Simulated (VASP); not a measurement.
# In2Te2O (R3m) in VASP: single point with PBE

Aim: the single point of In2Te2O with PBE.

Everything below comes from runs of VASP 6.6.1. Logs are shortened: lines on timing, memory, paths and dates and some standing lists are left out, and cuts for length are marked.

## Step 1: The cell of the first run

The structure is trigonal, space group R3m (No. 160). The conventional cell has a = 4.226 Å, b = 4.226 Å, c = 28.707 Å, α = 90.00°, β = 90.00°, γ = 120.00°. In (site symmetry 3m) has 1 O at 2.04 Å within 2.7 Å. In (site symmetry 3m) has 3 O at 2.68 Å and 3 Te at 2.85 Å within 3.5 Å. Te (site symmetry 3m) has 3 In at 2.83 Å within 3.7 Å. Te (site symmetry 3m) has 3 In at 2.85 Å and 3 O at 3.56 Å within 3.8 Å. O (site symmetry 3m) has 4 In at 2.04 to 2.68 Å within 2.7 Å.

## Step 2: Single point, PBE

INCAR reads:

```
PREC     = Accurate       # precision mode
ENCUT    = 520            # plane-wave cutoff, eV
EDIFF    = 1E-6           # SCF threshold, eV
ISMEAR   = 0              # smearing method
SIGMA    = 0.15           # smearing width, eV
LREAL    = False          # projectors in reciprocal space
LASPH    = True           # aspherical terms in the spheres
NELM     = 80             # most SCF steps
ALGO     = Normal         # electronic algorithm
ISIF     = 2              # what is computed and relaxed
LWAVE    = False          # write WAVECAR
LCHARG   = False          # write CHGCAR
GGA      = PE             # functional
NBANDS   = 30             # bands
```

KPOINTS reads:

```
Automatic mesh
0
Gamma
  4 4 4
```

POSCAR reads:

```
In2Te2O
1.0
    2.1130885063      1.2199922179      9.5691086820
   -2.1130885063      1.2199922179      9.5691086820
    0.0000000000     -2.4399844359      9.5691086820
In Te O
2 2 1
Direct
    0.1672055538      0.1672055538      0.1672055538
    0.6103304544      0.6103304544      0.6103304544
    0.7842129409      0.7842129409      0.7842129409
   -0.0049613063     -0.0049613063     -0.0049613063
    0.2382123571      0.2382123571      0.2382123571
```

Potentials or basis: VASP PAW PBE potentials, release 64 (In_d, Te, O).

On the command line:

```console
$ cat potpaw_PBE.64/In_d/POTCAR potpaw_PBE.64/Te/POTCAR potpaw_PBE.64/O/POTCAR > POTCAR
$ mpirun -np 1 vasp_std > vasp.out
```

OUTCAR:

```text
PREC = Accurate
   ENCUT = 520
   EDIFF = 1E-6
   ISMEAR = 0
   LREAL = False
   LASPH = True
   NELM = 80
   ISIF = 2
   GGA = PE

 ion  position               nearest neighbor table
   1  0.167  0.167  0.167-   5 2.04   3 2.83   3 2.83   3 2.83   2 3.99   2 3.99   2 3.99
   2  0.610  0.610  0.610-   5 2.68   5 2.68   5 2.68   4 2.85   4 2.85   4 2.85   1 3.99   1 3.99
                             1 3.99
   3  0.784  0.784  0.784-   1 2.83   1 2.83   1 2.83
   4  0.995  0.995  0.995-   2 2.85   2 2.85   2 2.85
   5  0.238  0.238  0.238-   1 2.04   2 2.68   2 2.68   2 2.68

  LATTYP: Found a trigonal (rhomboedric) cell.
 ALAT       =     9.8752906294
 COS(alpha) =     0.9084273885

  Lattice vectors:

 A1 = (   2.1130885063,   1.2199922179,   9.5691086820)
 A2 = (  -2.1130885063,   1.2199922179,   9.5691086820)
 A3 = (   0.0000000000,  -2.4399844359,   9.5691086820)

Analysis of symmetry for initial positions (statically):
=====================================================================
 Subroutine PRICEL returns:
 Original cell was already a primitive cell.

 Routine SETGRP: Setting up the symmetry group for a
 trigonal (rhombohedral) supercell.

 Subroutine GETGRP returns: Found  6 space group operations
 (whereof  6 operations were pure point group operations)
 out of a pool of 12 trial point group operations.

The static configuration has the point symmetry C_3v.

Analysis of symmetry for dynamics (positions and initial velocities):
=====================================================================
 Subroutine PRICEL returns:
 Original cell was already a primitive cell.

 Routine SETGRP: Setting up the symmetry group for a
 trigonal (rhombohedral) supercell.

 Subroutine GETGRP returns: Found  6 space group operations
 (whereof  6 operations were pure point group operations)
 out of a pool of 12 trial point group operations.

The dynamic configuration has the point symmetry C_3v.

 Subroutine INISYM returns: Found  6 space group operations
 (whereof  6 operations are pure point group operations),
 and found     1 'primitive' translations

----------------------------------------------------------------------------------------

                                     Primitive cell

  volume of cell :     148.0122

  direct lattice vectors                    reciprocal lattice vectors
     2.113088506  1.219992218  9.569108682     0.236620472  0.136612893  0.034834314
    -2.113088506  1.219992218  9.569108682    -0.236620472  0.136612893  0.034834314
     0.000000000 -2.439984436  9.569108682     0.000000000 -0.273225787  0.034834314

  length of vectors
     9.875290629  9.875290629  9.875290629     0.275437397  0.275437397  0.275437397

  position of ions in fractional coordinates (direct lattice)
     0.167205554  0.167205554  0.167205554
     0.610330454  0.610330454  0.610330454
     0.784212941  0.784212941  0.784212941
     0.995038694  0.995038694  0.995038694
     0.238212357  0.238212357  0.238212357

  ion indices of the primitive-cell ions
   primitive index   ion index
                 1           1
                 2           2
                 3           3
                 4           4
                 5           5

----------------------------------------------------------------------------------------

 KPOINTS: Automatic mesh

Automatic generation of k-mesh.
 Grid dimensions read from file:
 generate k-points for:    4    4    4

 Generating k-lattice:

  Cartesian coordinates                     Fractional coordinates (reciprocal lattice)
     0.059155118  0.034153223  0.008708578     0.250000000  0.000000000  0.000000000
    -0.059155118  0.034153223  0.008708578     0.000000000  0.250000000  0.000000000
     0.000000000 -0.068306447  0.008708578     0.000000000  0.000000000  0.250000000

  Length of vectors
     0.068859349  0.068859349  0.068859349

  Shift w.r.t. Gamma in fractional coordinates (k-lattice)
     0.000000000  0.000000000  0.000000000

 Subroutine IBZKPT returns following result:
 ===========================================

 Found     13 irreducible k-points:

 Following reciprocal coordinates:
            Coordinates               Weight
  0.000000  0.000000  0.000000      1.000000
  0.250000  0.000000  0.000000      6.000000
  0.500000  0.000000  0.000000      3.000000
  0.250000  0.250000  0.000000      6.000000
  0.500000  0.250000  0.000000     12.000000
 -0.250000  0.250000  0.000000      6.000000
  0.500000  0.500000  0.000000      3.000000
  0.250000  0.250000  0.250000      2.000000
  0.500000  0.250000  0.250000      6.000000
 -0.250000  0.250000  0.250000      6.000000
  0.500000  0.500000  0.250000      6.000000
 -0.250000  0.500000  0.250000      6.000000
  0.500000  0.500000  0.500000      1.000000
   k-points           NKPTS =     13   k-points in BZ     NKDIM =     13   number of bands    NBANDS=     30
   number of dos      NEDOS =    301   number of ions     NIONS =      5
   total plane-waves  NPLWV = 512000
   dimension x,y,z NGX =    80 NGY =   80 NGZ =   80
   dimension x,y,z NGXF=   160 NGYF=  160 NGZF=  160
   ions per type =               2   2   1
   NGX,Y,Z   is equivalent  to a cutoff of  13.47, 13.47, 13.47 a.u.
   NGXF,Y,Z  is equivalent  to a cutoff of  26.94, 26.94, 26.94 a.u.
 SYSTEM =  unknown system
   PREC   = accura    normal or accurate (medium, high low for compatibility)
   ISTART =      0    job   : 0-new  1-cont  2-samecut
   ICHARG =      2    charge: 1-file 2-atom 10-const
   ISPIN  =      1    spin polarized calculation?
   LNONCOLLINEAR =      F non collinear calculations
   LSORBIT =      F    spin-orbit coupling
   LASPH  =      T    aspherical Exc in radial PAW
   ENCUT  =  520.0 eV  38.22 Ry    6.18 a.u.  18.36 18.36 18.36*2*pi/ulx,y,z
   NELM   =     80;   NELMIN=  2; NELMDL= -5     # of ELM steps
   EDIFF  = 0.1E-05   stopping-criterion for ELM
   LREAL  =      F    real-space projection
   EDIFFG = 0.1E-04   stopping-criterion for IOM
   NSW    =      0    number of steps for IOM
   IBRION =     -1    ionic relax: 0-MD 1-quasi-New 2-CG
   NFREE  =      0    steps in history (QN), initial steepest desc. (CG)
   ISIF   =      2    stress and relaxation
   ISYM   =      2    0-nonsym 1-usesym 2-fastsym
   POTIM  = 0.5000    time-step for ionic-motion
   TEBEG  =    0.0;   TEEND  =   0.0 temperature during run
   PSTRESS=    0.0 pullay stress
   NELECT =      44.0000    total number of electrons
   NUPDOWN=      -1.0000    fix difference up-down
   EMIN   =  10.00;   EMAX   =-10.00  energy-range for DOS
   EFERMI =   0.00;   METHOD = LEGACY
   ISMEAR =     0;   SIGMA  =   0.15  broadening in eV -4-tet -1-fermi 0-gaus
   EFERMI_NEDOS =   21; number of points for ismear=-14 and -15
   IALGO  =     38    algorithm
   IMIX   =      4    mixing-type and parameters
     AMIX     =   0.40;   BMIX     =  1.00
     AMIX_MAG =   1.60;   BMIX_MAG =  1.00
  volume/ion in A,a.u.               =      29.60       199.77
  Fermi-wavevector in a.u.,A,eV,Ry     =   1.092597  2.064708 16.242194  1.193768
  Thomas-Fermi vector in A             =   2.228865
   LORBIT       =      0    0 simple, 1 ext, 2 COOP (PROOUT), +10 PAW based schemes
   GGA     = PE    functional components
   LHFCALC =     F    Hartree Fock is set to
   AEXX    =    0.0000 exact exchange contribution
   IVDW    =     0    specifies the selected vdW correction
   LEPSILON=     F    determine dielectric tensor
   LRPA    =     F    only Hartree local field effects (RPA)
 non-spin polarized calculation
 Gauss-broadening in eV      SIGMA  =   0.15
  energy-cutoff  :      520.00
  volume of cell :      148.01
 maximum number of plane-waves:      4010
 NGX is ok and might be reduce to    80
   NGX = 37   NGY = 37   NGZ = 37

 number of electron      44.0000000 magnetization

 Free energy of the ion-electron system (eV)
  ---------------------------------------------------
  ext. energy  EPLUGINS =         0.00000000
  ---------------------------------------------------
  free energy    TOTEN  =       -18.64080848 eV

  energy without entropy =      -18.63793903  energy(sigma->0) =      -18.63937375

 E-fermi :   4.5618     XC(G=0):  -8.7602

 val. band max:        4.3669304411   @ k =   0.5000   0.5000   0.5000
 cond. band min:       4.6352797038   @ k =   0.0000   0.0000   0.0000
 fundamental gap:      0.2683492628
 Fermi energy:         4.5617605509

 k-point     1 :       0.0000    0.0000    0.0000
  band No.  band energies     occupation
      1     -13.1794      2.00000
      2     -10.1281      2.00000
      3     -10.1281      2.00000
      4      -9.9905      2.00000
      5      -9.9905      2.00000
      6      -9.9587      2.00000
[... 22 lines left out ...]
     29       9.5145      0.00000
     30       9.5145      0.00000

 k-point     2 :       0.2500    0.0000    0.0000
  band No.  band energies     occupation
      1     -13.1637      2.00000
      2     -10.1778      2.00000
      3     -10.1042      2.00000
      4     -10.0169      2.00000
      5      -9.9940      2.00000
      6      -9.9687      2.00000
[... 22 lines left out ...]
     29      10.4096      0.00000
     30      10.6840      0.00000

 k-point     3 :       0.5000    0.0000    0.0000
  band No.  band energies     occupation
      1     -13.1496      2.00000
      2     -10.2267      2.00000
      3     -10.0811      2.00000
      4     -10.0336      2.00000
      5     -10.0097      2.00000
      6      -9.9968      2.00000
[... 22 lines left out ...]
     29      10.6719      0.00000
     30      10.9278      0.00000

 k-point     4 :       0.2500    0.2500    0.0000
  band No.  band energies     occupation
      1     -13.1637      2.00000
      2     -10.1779      2.00000
      3     -10.1042      2.00000
      4     -10.0171      2.00000
      5      -9.9940      2.00000
      6      -9.9684      2.00000
[... 253 lines left out ...]
     29      10.3139      0.00000
     30      10.3983      0.00000

 k-point    12 :      -0.2500    0.5000    0.2500
  band No.  band energies     occupation
      1     -13.1496      2.00000
      2     -10.2168      2.00000
      3     -10.0928      2.00000
      4     -10.0255      2.00000
      5     -10.0150      2.00000
      6      -9.9847      2.00000
[... 22 lines left out ...]
     29      10.2793      0.00000
     30      11.0444      0.00000

 k-point    13 :       0.5000    0.5000    0.5000
  band No.  band energies     occupation
      1     -13.1793      2.00000
      2     -10.1281      2.00000
      3     -10.1281      2.00000
      4      -9.9904      2.00000
      5      -9.9904      2.00000
      6      -9.9587      2.00000
[... 22 lines left out ...]
     29       9.4714      0.00000
     30       9.4714      0.00000

------------------------ aborting loop because EDIFF is reached ----------------------------------------

  FORCE on cell =-STRESS in cart. coord.  units (eV):
  Direction    XX          YY          ZZ          XY          YZ          ZX
  --------------------------------------------------------------------------------------
  -------------------------------------------------------------------------------------
  Total        0.2792198      0.2792198      0.3426064      0.0000000     -0.0000000      0.0000000
  in kB        3.0224511      3.0224511      3.7085873      0.0000000     -0.0000000      0.0000000
  external PRESSURE =       3.2511632 kB  Pullay stress =       0.0000000 kB

 VOLUME and BASIS-vectors are now :
 -----------------------------------------------------------------------------
  energy-cutoff  :      520.00
  volume of cell :      148.01
      direct lattice vectors                 reciprocal lattice vectors
     2.113088506  1.219992218  9.569108682     0.236620472  0.136612893  0.034834314
    -2.113088506  1.219992218  9.569108682    -0.236620472  0.136612893  0.034834314
     0.000000000 -2.439984436  9.569108682     0.000000000 -0.273225787  0.034834314

 POSITION                                       TOTAL-FORCE (eV/Angst)
 -----------------------------------------------------------------------------------
      0.00000     -0.00000      4.80002         0.000000      0.000000     -0.065060
      0.00000     -0.00000     17.52096         0.000000     -0.000000      0.012909
      0.00000     -0.00000     22.51266         0.000000      0.000000     -0.009795
      0.00000     -0.00000     28.56490         0.000000     -0.000000      0.001044
      0.00000     -0.00000      6.83844         0.000000     -0.000000      0.060903
 -----------------------------------------------------------------------------------
    total drift:                                0.000000     -0.000000      0.000829

  FREE ENERGIE OF THE ION-ELECTRON SYSTEM (eV)
  ---------------------------------------------------
  free  energy   TOTEN  =       -18.6408084821 eV

  energy  without entropy=      -18.6379390273  energy(sigma->0) =      -18.63937375
```

It took 14 min on 1 thread of Intel Xeon 8259CL, shared host; peak memory 0.9 GiB.

What came out:

```yaml
Free_energy: -18.6408 eV
Pressure: 0.3 GPa
Largest_force: 0.065 eV/Å
Band_gap_on_the_k_mesh: 0.27 eV (least direct gap 0.28 eV)
```

Forces in eV/Å, atoms in the order of the input:
```
In   0.000  0.000 -0.065
In   0.000  0.000  0.013
Te   0.000  0.000 -0.010
Te   0.000  0.000  0.001
O    0.000  0.000  0.061
```

Caveat: the k points lie up to 0.43 Å⁻¹ apart; semilocal functionals underestimate gaps, and a narrow one can read as zero; spin-orbit coupling is left out, which moves the levels of the heavy elements. A k mesh can miss the band edges.
